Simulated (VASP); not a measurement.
A run of VASP 6.6.1 is set up as follows.

Contents of INCAR:

```
  PREC = Accurate
  ENCUT = 520
  EDIFF = 1E-6
  ISMEAR = 0
  SIGMA = 0.02
  LREAL = False
  LASPH = True
  NELM = 100
  ALGO = Normal
  ISIF = 2
  LWAVE = False
  LCHARG = True
  GGA = PE
  LELF = True
  LVHAR = True
  NBANDS = 31
```

File KPOINTS:

```
Automatic mesh
0
Gamma
  10 10 4
```

Contents of POSCAR:

```
Al3GaN4
1.0
    2.9142842078      0.0000000000      0.0000000000
    0.0000000000      2.9142842078      0.0000000000
    0.0000000000      0.0000000000      8.2607577190
Al Ga N
3 1 4
Direct
    0.0000000000      0.0000000000      0.0000000000
    0.5000000000      0.5000000000      0.2458370852
    0.5000000000      0.5000000000      0.7541629148
    0.0000000000      0.0000000000      0.5000000000
    0.0000000000      0.0000000000      0.7561047541
    0.5000000000      0.5000000000      0.0000000000
    0.0000000000      0.0000000000      0.2438952459
    0.5000000000      0.5000000000      0.5000000000
```

Potentials or basis: VASP PAW PBE potentials, release 64 (Al, Ga_d, N).

The run is started by

```bash
$ cat potpaw_PBE.64/Al/POTCAR potpaw_PBE.64/Ga_d/POTCAR potpaw_PBE.64/N/POTCAR > POTCAR
$ mpirun -np 1 vasp_std > vasp.out
```

Q: Estimate the band gap on the k mesh.

A: 2.32 eV, indirect (least direct gap 2.88 eV).

Q: What does it give for the largest force?

A: 0.027 eV/Å.

Q: Predict the pressure.

A: 0.1 GPa.

Forces on the atoms (eV/Å):
```
Al   0.000  0.000  0.000
Al   0.000  0.000 -0.004
Al   0.000  0.000  0.004
Ga   0.000  0.000  0.000
N    0.000  0.000  0.027
N    0.000  0.000  0.000
N    0.000  0.000 -0.027
N    0.000  0.000  0.000
```

A k mesh can miss the band edges.

The PBE single point behind this (8 atoms in its input) took 1.8 min (wall time) on one MPI rank of Intel Xeon Platinum 8488C (Sapphire Rapids). The host was shared with other jobs.
